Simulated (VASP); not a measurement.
**Cs3CdBr5: single point with PBE0**

Cs3CdBr5:

```
CELL_PARAMETERS angstrom
-4.81646 4.81646 7.99053
4.81646 -4.81646 7.99053
4.81646 4.81646 -7.99053
ATOMIC_POSITIONS crystal
Cs 0.15659 0.65659 0.81317
Cs 0.84341 0.34341 0.18683
Cs 0.65659 0.84341 0.50000
Cs 0.34341 0.15659 0.50000
Cs 0.75000 0.75000 0.00000
Cs 0.25000 0.25000 0.00000
Cd 0.25000 0.75000 0.50000
Cd 0.75000 0.25000 0.50000
Br 0.80234 0.30234 0.80270
Br 0.49964 0.99964 0.19730
Br 0.30234 0.49964 0.50000
Br 0.99964 0.80234 0.50000
Br 0.19766 0.69766 0.19730
Br 0.50036 0.00036 0.80270
Br 0.69766 0.50036 0.50000
Br 0.00036 0.19766 0.50000
Br 0.00000 0.00000 0.00000
Br 0.50000 0.50000 0.00000
```

| Item | Value |
| --- | --- |
| Program | VASP 6.6.1 |
| Task | single point |
| Functional | PBE0 |
| Potentials or basis | VASP PAW PBE potentials, release 64 (Cs_sv, Cd, Br) |
| Cutoff | 520 eV |
| k mesh | 2 × 2 × 2 |
| Occupations | gaussian, width 0.01 eV |
| Spin | no spin polarisation |

The pressure is 0.3 GPa, the largest force is 0.030 eV/Å and the band gap on the k mesh is 5.04 eV (least direct gap 5.06 eV).

Forces in eV/Å, atoms in the order of the input:
```
Cs   0.021  0.021  0.000
Cs  -0.021 -0.021  0.000
Cs  -0.021  0.021  0.000
Cs   0.021 -0.021  0.000
Cs   0.000  0.000  0.000
Cs   0.000  0.000  0.000
Cd   0.000  0.000  0.000
Cd   0.000  0.000  0.000
Br  -0.015 -0.015  0.007
Br   0.015  0.015  0.007
Br   0.015 -0.015  0.007
Br  -0.015  0.015  0.007
Br   0.015  0.015 -0.007
Br  -0.015 -0.015 -0.007
Br  -0.015  0.015 -0.007
Br   0.015 -0.015 -0.007
Br   0.000  0.000  0.000
Br   0.000  0.000  0.000
```

Levels at points of the mesh, in eV from the valence-band top:
```csv
k point,band 70,band 71,band 72,band 73,band 74,band 75,band 76,band 77,band 78,band 79
"(0.00, 0.00, 0.00)",-0.29,-0.14,-0.07,-0.01,-0.01,5.04,6.06,7.41,7.41,7.47
"(0.50, 0.00, 0.00)",-0.16,-0.15,-0.15,-0.12,-0.12,5.78,5.78,7.20,7.20,7.31
"(0.50, 0.50, 0.00)",-0.26,-0.15,-0.09,-0.03,-0.01,5.76,5.83,6.97,7.18,7.48
"(0.50, 0.50, 0.50)",-0.22,-0.22,-0.05,-0.05,0.00,5.78,5.99,6.78,7.41,7.41
```

Wall time 20 min on 1 × NVIDIA H100 80GB with 1 thread of AMD EPYC 7R13 Processor (Zen 3) (shared host), peak memory 1.8 GiB.

Caveat: the PAW data sets were made with another functional, which shifts forces and pressure a little; spin-orbit coupling is left out, which moves the levels of the heavy elements. A k mesh can miss the band edges.
